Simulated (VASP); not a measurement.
# KAuF3 (Pm-3m) in VASP: single point with LDA

Aim: the single point of KAuF3 with LDA.

Program: VASP 6.6.1. These are calculated values, not measurements. Logs are shortened: lines on timing, memory, paths and dates and some standing lists are left out, and cuts for length are marked.

## (1) The cell of the first run

The structure is cubic, space group Pm-3m (No. 221). Conventional cell: a = 4.484 Å, b = 4.484 Å, c = 4.484 Å, α = 90.00°, β = 90.00°, γ = 90.00°. K (site symmetry m-3m) has 12 F at 3.17 Å and 8 Au at 3.88 Å within 4.2 Å. Within 3.0 Å of Au (site symmetry m-3m) lie 6 F at 2.24 Å. Within 3.0 Å of F (site symmetry 4/mmm) lie 2 Au at 2.24 Å.

## (2) Single point, LDA

File POSCAR:

```
KAuF3
1.0
    4.4844000000      0.0000000000      0.0000000000
    0.0000000000      4.4844000000      0.0000000000
    0.0000000000      0.0000000000      4.4844000000
K Au F
1 1 3
Direct
    0.5000000000      0.5000000000      0.5000000000
    0.0000000000      0.0000000000      0.0000000000
    0.5000000000      0.0000000000      0.0000000000
    0.0000000000      0.0000000000      0.5000000000
    0.0000000000      0.5000000000      0.0000000000
```

File INCAR.step1:

```
PREC = Accurate
ENCUT = 520
EDIFF = 1E-6
ISMEAR = 1
SIGMA = 0.1
LREAL = False
LASPH = True
NELM = 120
ALGO = Normal
ISIF = 2
LWAVE = False
LCHARG = True
LMAXMIX = 4
NBANDS = 28
GGA_COMPAT = False
NEDOS = 2001
LORBIT = 11
```

File KPOINTS.step1:

```
Automatic mesh
0
Gamma
  6 6 6
```

File INCAR.step2:

```
PREC = Accurate
ENCUT = 520
EDIFF = 1E-6
ISMEAR = -5
SIGMA = 0.1
LREAL = False
LASPH = True
NELM = 120
ALGO = Normal
ISIF = 2
LWAVE = False
LCHARG = False
LMAXMIX = 4
LORBIT = 11
NEDOS = 2001
ICHARG = 11
GGA_COMPAT = False
```

File KPOINTS.step2:

```
Automatic mesh
0
Gamma
  9 9 9
```

Potentials or basis: VASP PAW LDA potentials, release 64 (K_sv, Au, F).

Launch:

```console
> cat potpaw_LDA.64/K_sv/POTCAR potpaw_LDA.64/Au/POTCAR potpaw_LDA.64/F/POTCAR > POTCAR
> cp INCAR.step1 INCAR
> cp KPOINTS.step1 KPOINTS
> mpirun -np 1 vasp_std > vasp.out
> cp INCAR.step2 INCAR
> cp KPOINTS.step2 KPOINTS
> mpirun -np 1 vasp_std > vasp.out
```

OUTCAR:

```text
PREC = Accurate
   ENCUT = 520
   EDIFF = 1E-6
   ISMEAR = -5
   LREAL = False
   LASPH = True
   NELM = 120
   ISIF = 2
   LORBIT = 11
   ICHARG = 11

 ion  position               nearest neighbor table
   1  0.500  0.500  0.500-
   2  0.000  0.000  0.000-   3 2.24   4 2.24   5 2.24   4 2.24   5 2.24   3 2.24
   3  0.500  0.000  0.000-   2 2.24   2 2.24
   4  0.000  0.000  0.500-   2 2.24   2 2.24
   5  0.000  0.500  0.000-   2 2.24   2 2.24

  LATTYP: Found a simple cubic cell.
 ALAT       =     4.4844000000

  Lattice vectors:

 A1 = (   4.4844000000,   0.0000000000,   0.0000000000)
 A2 = (   0.0000000000,   4.4844000000,   0.0000000000)
 A3 = (   0.0000000000,   0.0000000000,   4.4844000000)

Analysis of symmetry for initial positions (statically):
=====================================================================
 Subroutine PRICEL returns:
 Original cell was already a primitive cell.

 Routine SETGRP: Setting up the symmetry group for a
 simple cubic supercell.

 Subroutine GETGRP returns: Found 48 space group operations
 (whereof 48 operations were pure point group operations)
 out of a pool of 48 trial point group operations.

The static configuration has the point symmetry O_h .

Analysis of symmetry for dynamics (positions and initial velocities):
=====================================================================
 Subroutine PRICEL returns:
 Original cell was already a primitive cell.

 Routine SETGRP: Setting up the symmetry group for a
 simple cubic supercell.

 Subroutine GETGRP returns: Found 48 space group operations
 (whereof 48 operations were pure point group operations)
 out of a pool of 48 trial point group operations.

The dynamic configuration has the point symmetry O_h .

 Subroutine INISYM returns: Found 48 space group operations
 (whereof 48 operations are pure point group operations),
 and found     1 'primitive' translations

----------------------------------------------------------------------------------------

                                     Primitive cell

  volume of cell :      90.1806

  direct lattice vectors                    reciprocal lattice vectors
     4.484400000  0.000000000  0.000000000     0.222995273  0.000000000  0.000000000
     0.000000000  4.484400000  0.000000000     0.000000000  0.222995273  0.000000000
     0.000000000  0.000000000  4.484400000     0.000000000  0.000000000  0.222995273

  length of vectors
     4.484400000  4.484400000  4.484400000     0.222995273  0.222995273  0.222995273

[... 95 lines left out ...]
   ISYM   =      2    0-nonsym 1-usesym 2-fastsym
   POTIM  = 0.5000    time-step for ionic-motion
   TEBEG  =    0.0;   TEEND  =   0.0 temperature during run
   PSTRESS=    0.0 pullay stress
   NELECT =      41.0000    total number of electrons
   NUPDOWN=      -1.0000    fix difference up-down
   EMIN   =  10.00;   EMAX   =-10.00  energy-range for DOS
   EFERMI =   0.00;   METHOD = LEGACY
   ISMEAR =    -5;   SIGMA  =   0.10  broadening in eV -4-tet -1-fermi 0-gaus
   EFERMI_NEDOS =   21; number of points for ismear=-14 and -15
   IALGO  =     38    algorithm
   IMIX   =      4    mixing-type and parameters
     AMIX     =   0.40;   BMIX     =  1.00
     AMIX_MAG =   1.60;   BMIX_MAG =  1.00
  volume/ion in A,a.u.               =      18.04       121.71
  Fermi-wavevector in a.u.,A,eV,Ry     =   1.258824  2.378833 21.560316  1.584639
  Thomas-Fermi vector in A             =   2.392415
   LORBIT       =     11    0 simple, 1 ext, 2 COOP (PROOUT), +10 PAW based schemes
   GGA     = CA    functional components
   LHFCALC =     F    Hartree Fock is set to
   AEXX    =    0.0000 exact exchange contribution
   IVDW    =     0    specifies the selected vdW correction
   LEPSILON=     F    determine dielectric tensor
   LRPA    =     F    only Hartree local field effects (RPA)
 non-spin polarized calculation
 Fermi weights with tetrahedron method with Bloechl corrections
  energy-cutoff  :      520.00
  volume of cell :       90.18
 maximum number of plane-waves:      2469
 NGX is ok and might be reduce to    36

 number of electron      41.0000011 magnetization

 Free energy of the ion-electron system (eV)
  ---------------------------------------------------
  ext. energy  EPLUGINS =         0.00000000
  ---------------------------------------------------
  free energy    TOTEN  =       -20.39305187 eV

  energy without entropy =      -20.39305187  energy(sigma->0) =      -20.39305187

 E-fermi :   0.4417     XC(G=0):  -9.4623

 val. band max:        0.5878204128   @ k =   0.3333   0.3333   0.3333
 cond. band min:       0.4576741669   @ k =   0.4444   0.2222   0.2222
 fundamental gap:     -0.1301462459
 Fermi energy:         0.4416619245

 k-point     1 :       0.0000    0.0000    0.0000
  band No.  band energies     occupation
      1     -28.2730      2.00000
      2     -21.7592      2.00000
      3     -21.4876      2.00000
      4     -21.4876      2.00000
      5     -11.9643      2.00000
      6     -11.9643      2.00000
[... 637 lines left out ...]
     23       6.4296      0.00000
     24       7.4930      0.00000

 [... further k-points ...]
[... 5 lines left out ...]
  --------------------------------------------------------------------------------------
  -------------------------------------------------------------------------------------
  Total       -3.8134549     -3.8134549     -3.8134549      0.0000000      0.0000000      0.0000000
  in kB      -67.7510708    -67.7510708    -67.7510708      0.0000000      0.0000000      0.0000000
  external PRESSURE =     -67.7510708 kB  Pullay stress =       0.0000000 kB

 VOLUME and BASIS-vectors are now :
 -----------------------------------------------------------------------------
  energy-cutoff  :      520.00
  volume of cell :       90.18
      direct lattice vectors                 reciprocal lattice vectors
     4.484400000  0.000000000  0.000000000     0.222995273  0.000000000  0.000000000
     0.000000000  4.484400000  0.000000000     0.000000000  0.222995273  0.000000000
     0.000000000  0.000000000  4.484400000     0.000000000  0.000000000  0.222995273

 POSITION                                       TOTAL-FORCE (eV/Angst)
 -----------------------------------------------------------------------------------
      2.24220      2.24220      2.24220         0.000000      0.000000      0.000000
      0.00000      0.00000      0.00000         0.000000      0.000000      0.000000
      2.24220      0.00000      0.00000         0.000000      0.000000      0.000000
      0.00000      0.00000      2.24220         0.000000      0.000000      0.000000
      0.00000      2.24220      0.00000         0.000000      0.000000      0.000000
 -----------------------------------------------------------------------------------
    total drift:                                0.000000      0.000000     -0.000000

  FREE ENERGIE OF THE ION-ELECTRON SYSTEM (eV)
  ---------------------------------------------------
  free  energy   TOTEN  =       -20.3930518686 eV

  energy  without entropy=      -20.3930518686  energy(sigma->0) =      -20.39305187

 total charge

# of ion       s       p       d       tot
------------------------------------------
    1        1.946   5.553   0.010   7.509
    2        0.357   0.236   8.740   9.333
    3        1.734   4.252   0.000   5.987
    4        1.734   4.252   0.000   5.987
    5        1.734   4.252   0.000   5.987
--------------------------------------------------
tot          7.506  18.545   8.751  34.801
```

It took 71 s on 1 thread of Intel Xeon Platinum 8259CL at 2.50GHz (Skylake/Cascade Lake), shared host; peak memory 0.21 GiB.

Results:

* Valence electrons inside the program's atomic spheres: K 7.51; Au 9.33; F 5.99

Levels at points of the mesh, in eV from the Fermi level:
| k point | band 17 | band 18 | band 19 | band 20 | band 21 | band 22 | band 23 | band 24 |
| --- | --- | --- | --- | --- | --- | --- | --- | --- |
| (0.00, 0.00, 0.00) | -2.81 | -2.81 | -2.81 | -2.24 | -2.24 | 0.64 | 6.26 | 6.58 |

Caveat: spin-orbit coupling is left out, which moves the levels of the heavy elements; an odd number of electrons without spin polarisation forces a metal; a magnetic or distorted state may lie lower.
